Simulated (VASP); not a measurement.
# Ag (Fm-3m) in VASP: a series of runs

Runs on Ag. Level: LDA. Tasks: relaxation of cell and atoms, single point.

Program: VASP 6.6.1. These are calculated values, not measurements. Logs are shortened: lines on timing, memory, paths and dates and some standing lists are left out, and cuts for length are marked.

## (1) The cell of the first run

The structure is cubic, space group Fm-3m (No. 225). The conventional cell has a = 4.003 Å, b = 4.003 Å, c = 4.003 Å, α = 90.00°, β = 90.00°, γ = 90.00°. Within 3.7 Å of Ag (site symmetry m-3m) lie 12 Ag at 2.83 Å.

## (2) Relaxation of cell and atoms, LDA

INCAR

```
PREC = Accurate ; ENCUT = 500
EDIFF = 1E-7 ; ISMEAR = -1
SIGMA = 0.05 ; LREAL = False
LASPH = True ; NELM = 120
ALGO = Normal ; ISIF = 3
LWAVE = False ; LCHARG = False
GGA = CA ; IBRION = 2
NSW = 80 ; EDIFFG = -0.01
GGA_COMPAT = False ; NELMIN = 4
```

KPOINTS

```
Automatic mesh
0
Gamma
  7 7 7
```

POSCAR

```
Ag
1.0
    4.0029913247      0.0000000000      0.0000000000
    0.0000000000      4.0029913247      0.0000000000
    0.0000000000      0.0000000000      4.0029913247
Ag
4
Direct
    0.0000000000      0.0000000000      0.0000000000
    0.0000000000      0.5000000000      0.5000000000
    0.5000000000      0.0000000000      0.5000000000
    0.5000000000      0.5000000000      0.0000000000
```

Potentials or basis: VASP PAW LDA potentials, release 64 (Ag).

Run with:

```
$ cat potpaw_LDA.64/Ag/POTCAR > POTCAR
$ mpirun -np 1 vasp_std > vasp.out
```

OUTCAR:

```text
PREC = Accurate
   ENCUT = 500
   EDIFF = 1E-7
   ISMEAR = -1
   LREAL = False
   LASPH = True
   NELM = 120
   ISIF = 3
   GGA = CA
   IBRION = 2
   NSW = 80
   EDIFFG = -0.01
   NELMIN = 4

 ion  position               nearest neighbor table
   1  0.000  0.000  0.000-   2 2.83   3 2.83   4 2.83   2 2.83   3 2.83   2 2.83   4 2.83   2 2.83
                             3 2.83   4 2.83   3 2.83   4 2.83
   2  0.000  0.500  0.500-   1 2.83   3 2.83   4 2.83   1 2.83   4 2.83   1 2.83   3 2.83   1 2.83
                             3 2.83   4 2.83   4 2.83   3 2.83
   3  0.500  0.000  0.500-   1 2.83   2 2.83   4 2.83   1 2.83   4 2.83   2 2.83   4 2.83   4 2.83
                             1 2.83   2 2.83   1 2.83   2 2.83
   4  0.500  0.500  0.000-   1 2.83   2 2.83   3 2.83   2 2.83   3 2.83   1 2.83   3 2.83   3 2.83
                             1 2.83   2 2.83   2 2.83   1 2.83

  LATTYP: Found a simple cubic cell.
 ALAT       =     4.0029913247

  Lattice vectors:

 A1 = (   4.0029913247,   0.0000000000,   0.0000000000)
 A2 = (   0.0000000000,   4.0029913247,   0.0000000000)
 A3 = (   0.0000000000,   0.0000000000,   4.0029913247)

Analysis of symmetry for initial positions (statically):
=====================================================================
 Subroutine PRICEL returns following result:

  LATTYP: Found a face centered cubic cell.
 ALAT       =     4.0029913247

  Lattice vectors:

 A1 = (   2.0014956623,  -2.0014956623,   0.0000000000)
 A2 = (   2.0014956623,   0.0000000000,   2.0014956623)
 A3 = (   0.0000000000,  -2.0014956623,   2.0014956623)

   4 primitive cells build up your supercell.

 Routine SETGRP: Setting up the symmetry group for a
 simple cubic supercell.

 Subroutine GETGRP returns: Found 48 space group operations
 (whereof 48 operations were pure point group operations)
 out of a pool of 48 trial point group operations.

The static configuration has the point symmetry O_h .

Analysis of symmetry for dynamics (positions and initial velocities):
=====================================================================
 Subroutine PRICEL returns following result:

  LATTYP: Found a face centered cubic cell.
 ALAT       =     4.0029913247

  Lattice vectors:

 A1 = (   2.0014956623,  -2.0014956623,   0.0000000000)
 A2 = (   2.0014956623,   0.0000000000,   2.0014956623)
 A3 = (   0.0000000000,  -2.0014956623,   2.0014956623)

   4 primitive cells build up your supercell.

 Routine SETGRP: Setting up the symmetry group for a
 simple cubic supercell.

 Subroutine GETGRP returns: Found 48 space group operations
 (whereof 48 operations were pure point group operations)
[... 86 lines left out ...]
   PREC   = accura    normal or accurate (medium, high low for compatibility)
   ISTART =      0    job   : 0-new  1-cont  2-samecut
   ICHARG =      2    charge: 1-file 2-atom 10-const
   ISPIN  =      1    spin polarized calculation?
   LNONCOLLINEAR =      F non collinear calculations
   LSORBIT =      F    spin-orbit coupling
   LASPH  =      T    aspherical Exc in radial PAW
   ENCUT  =  500.0 eV  36.75 Ry    6.06 a.u.   7.30  7.30  7.30*2*pi/ulx,y,z
   NELM   =    120;   NELMIN=  4; NELMDL= -5     # of ELM steps
   EDIFF  = 0.1E-06   stopping-criterion for ELM
   LREAL  =      F    real-space projection
   EDIFFG = -.1E-01   stopping-criterion for IOM
   NSW    =     80    number of steps for IOM
   IBRION =      2    ionic relax: 0-MD 1-quasi-New 2-CG
   NFREE  =      1    steps in history (QN), initial steepest desc. (CG)
   ISIF   =      3    stress and relaxation
   ISYM   =      2    0-nonsym 1-usesym 2-fastsym
   POTIM  = 0.5000    time-step for ionic-motion
   TEBEG  =    0.0;   TEEND  =   0.0 temperature during run
   PSTRESS=    0.0 pullay stress
   NELECT =      44.0000    total number of electrons
   NUPDOWN=      -1.0000    fix difference up-down
   EMIN   =  10.00;   EMAX   =-10.00  energy-range for DOS
   EFERMI =   0.00;   METHOD = LEGACY
   ISMEAR =    -1;   SIGMA  =   0.05  broadening in eV -4-tet -1-fermi 0-gaus
   EFERMI_NEDOS =   21; number of points for ismear=-14 and -15
   IALGO  =     38    algorithm
   IMIX   =      4    mixing-type and parameters
     AMIX     =   0.40;   BMIX     =  1.00
     AMIX_MAG =   1.60;   BMIX_MAG =  1.00
  volume/ion in A,a.u.               =      16.04       108.22
  Fermi-wavevector in a.u.,A,eV,Ry     =   1.443802  2.728391 28.362231  2.084565
  Thomas-Fermi vector in A             =   2.562169
   LORBIT       =      0    0 simple, 1 ext, 2 COOP (PROOUT), +10 PAW based schemes
   GGA     = CA    functional components
   LHFCALC =     F    Hartree Fock is set to
   AEXX    =    0.0000 exact exchange contribution
   IVDW    =     0    specifies the selected vdW correction
   LEPSILON=     F    determine dielectric tensor
   LRPA    =     F    only Hartree local field effects (RPA)
 conjugate gradient relaxation of ions
 non-spin polarized calculation
  energy-cutoff  :      500.00
  volume of cell :       64.14
 maximum number of plane-waves:      1647
 NGX is ok and might be reduce to    30

--------------------------------------- Ionic step        1  -------------------------------------------

 number of electron      43.9999962 magnetization

 Free energy of the ion-electron system (eV)
  ---------------------------------------------------
  ext. energy  EPLUGINS =         0.00000000
  ---------------------------------------------------
  free energy    TOTEN  =       -15.13616678 eV

  energy without entropy =      -15.13002971  energy(sigma->0) =      -15.13309824

------------------------ aborting loop because EDIFF is reached ----------------------------------------

  FORCE on cell =-STRESS in cart. coord.  units (eV):
  Direction    XX          YY          ZZ          XY          YZ          ZX
  --------------------------------------------------------------------------------------
  -------------------------------------------------------------------------------------
  Total       -0.0584532     -0.0584532     -0.0584532     -0.0000000      0.0000000      0.0000000
  in kB       -1.4600397     -1.4600397     -1.4600397     -0.0000000      0.0000000      0.0000000
  external PRESSURE =      -1.4600397 kB  Pullay stress =       0.0000000 kB
[... 63 lines left out ...]
--------------------------------------- Ionic step        3  -------------------------------------------

 number of electron      43.9999964 magnetization

 Free energy of the ion-electron system (eV)
  ---------------------------------------------------
  ext. energy  EPLUGINS =         0.00000000
  ---------------------------------------------------
  free energy    TOTEN  =       -15.13619747 eV

  energy without entropy =      -15.13006323  energy(sigma->0) =      -15.13313035

 E-fermi :   8.9107     XC(G=0): -12.9549

 val. band max:        8.8249091042   @ k =   0.4286   0.4286   0.4286
 cond. band min:       9.1134399926   @ k =   0.2857   0.2857   0.0000
 fundamental gap:      0.2885308885
 Fermi energy:         8.9106726786

 k-point     1 :       0.0000    0.0000    0.0000
  band No.  band energies     occupation
      1       0.7564      2.00000
      2       2.2020      2.00000
      3       2.2020      2.00000
      4       2.2020      2.00000
      5       2.3616      2.00000
      6       2.3616      2.00000
[... 600 lines left out ...]
  FREE ENERGIE OF THE ION-ELECTRON SYSTEM (eV)
  ---------------------------------------------------
  free  energy   TOTEN  =       -15.1361974669 eV

  energy  without entropy=      -15.1300632341  energy(sigma->0) =      -15.13313035

 reached required accuracy - stopping structural energy minimisation
```

OSZICAR:

```text
N       E                     dE             d eps       ncg     rms          rms(c)
DAV:   1     0.293100033760E+03    0.29310E+03   -0.22759E+04  1040   0.164E+03
DAV:   2    -0.939437148463E+01   -0.30249E+03   -0.29446E+03  1098   0.367E+02
DAV:   3    -0.164258536467E+02   -0.70315E+01   -0.69641E+01  1112   0.604E+01
DAV:   4    -0.164656773656E+02   -0.39824E-01   -0.39805E-01  1092   0.460E+00
[... 18 lines left out ...]
DAV:   1    -0.151368839234E+02   -0.71765E-03   -0.11530E-02  1044   0.986E-01    0.167E-01
DAV:   2    -0.151362178705E+02    0.66605E-03   -0.22214E-03  1042   0.423E-01    0.538E-02
DAV:   3    -0.151362020018E+02    0.15869E-04   -0.41883E-05  1046   0.460E-02    0.364E-02
DAV:   4    -0.151361975379E+02    0.44639E-05   -0.70315E-06  1056   0.181E-02    0.302E-03
DAV:   5    -0.151361974669E+02    0.71048E-07   -0.68693E-07  1020   0.712E-03
   3 F= -.15136197E+02 E0= -.15133130E+02  d E =-.306856E-04
```

CONTCAR:

```text
Ag
   1.00000000000000
     4.0015932936201235    0.0000000000000000    0.0000000000000000
    -0.0000000000000000    4.0015932936201235   -0.0000000000000000
    -0.0000000000000000    0.0000000000000000    4.0015932936201235
  Ag
     4
Direct
     0.0000000000000000    0.0000000000000000    0.0000000000000000
     0.0000000000000000    0.5000000000000000    0.5000000000000000
     0.5000000000000000    0.0000000000000000    0.5000000000000000
     0.5000000000000000    0.5000000000000000    0.0000000000000000

  0.00000000E+00  0.00000000E+00  0.00000000E+00
  0.00000000E+00  0.00000000E+00  0.00000000E+00
  0.00000000E+00  0.00000000E+00  0.00000000E+00
  0.00000000E+00  0.00000000E+00  0.00000000E+00
```

It took 51 s on 1 thread of Intel Xeon 8481C, shared host; peak memory 0.16 GiB.

What came out:

```yaml
Free_energy: -15.1362 eV
Relaxed_volume: 16.02 Å³/atom
Relaxed_cell: a = 4.002 Å, b = 4.002 Å, c = 4.002 Å, α = 90.00°, β = 90.00°, γ = 90.00°
Space_group_after_relaxing_to_0.1_Å: Fm-3m (No. 225)
Energy_gained_by_relaxing: 0.0 meV/atom
Ionic_steps: 3
Pressure_after_relaxing: 0.0 GPa
Band_gap_on_the_k_mesh: zero (bands 22 and 23 overlap by 1.91 eV)
```

Final structure:
```cif
data_structure
_symmetry_space_group_name_H-M 'P 1'
_symmetry_Int_Tables_number 1
_cell_length_a 4.0016
_cell_length_b 4.0016
_cell_length_c 4.0016
_cell_angle_alpha 90.000
_cell_angle_beta 90.000
_cell_angle_gamma 90.000
_cell_volume 64.08
loop_
_atom_site_label
_atom_site_type_symbol
_atom_site_fract_x
_atom_site_fract_y
_atom_site_fract_z
_atom_site_occupancy
Ag1 Ag 0.00000 0.00000 0.00000 1
Ag2 Ag 0.00000 0.50000 0.50000 1
Ag3 Ag 0.50000 0.00000 0.50000 1
Ag4 Ag 0.50000 0.50000 0.00000 1
```

Levels at points of the mesh, in eV from the Fermi level:
```tsv
k point	band 20	band 21	band 22	band 23	band 24	band 25
(0.00, 0.00, 0.00)	-2.56	-2.56	1.63	1.63	1.63	7.36
```

## (3) Single point, LDA

This run uses another cell than the first one, of 16.00 Å³/atom.

INCAR

```
ALGO = Normal
EDIFF = 1E-6
ENCUT = 500
GGA = CA
GGA_COMPAT = False
ISIF = 2
ISMEAR = -1
LASPH = True
LCHARG = False
LREAL = False
LWAVE = False
NBANDS = 30
NELM = 120
PREC = Accurate
SIGMA = 0.05
```

KPOINTS

```
k-points
0
Gamma
  7 7 7
```

POSCAR

```
Ag
1.0
    4.0001252562      0.0000000000      0.0000000000
    0.0000000000      4.0001252562      0.0000000000
    0.0000000000      0.0000000000      4.0001252562
Ag
4
Direct
    0.0000000000      0.0000000000      0.0000000000
    0.0000000000      0.5000000000      0.5000000000
    0.5000000000      0.0000000000      0.5000000000
    0.5000000000      0.5000000000      0.0000000000
```

Potentials or basis: VASP PAW LDA potentials, release 64 (Ag).

Run with:

```
$ cat potpaw_LDA.64/Ag/POTCAR > POTCAR
$ mpirun -np 1 vasp_std > vasp.out
```

It took 24 s on 1 thread of Intel Xeon (Emerald Rapids), shared host; peak memory 0.15 GiB.

It converged, with:

- Free energy: -15.1361 eV
- Pressure: 0.2 GPa
- Band gap on the k mesh: zero (bands 22 and 23 overlap by 1.90 eV)

Levels at points of the mesh, in eV from the Fermi level:
```tsv
k point	band 18	band 19	band 20	band 21	band 22	band 23	band 24	band 25	band 26	band 27
(0.00, 0.00, 0.00)	-2.56	-2.56	-2.56	-2.56	1.63	1.63	1.63	7.38	7.38	7.38
```

The gap in the log of VASP goes by the Fermi energy; the results here count the filled bands.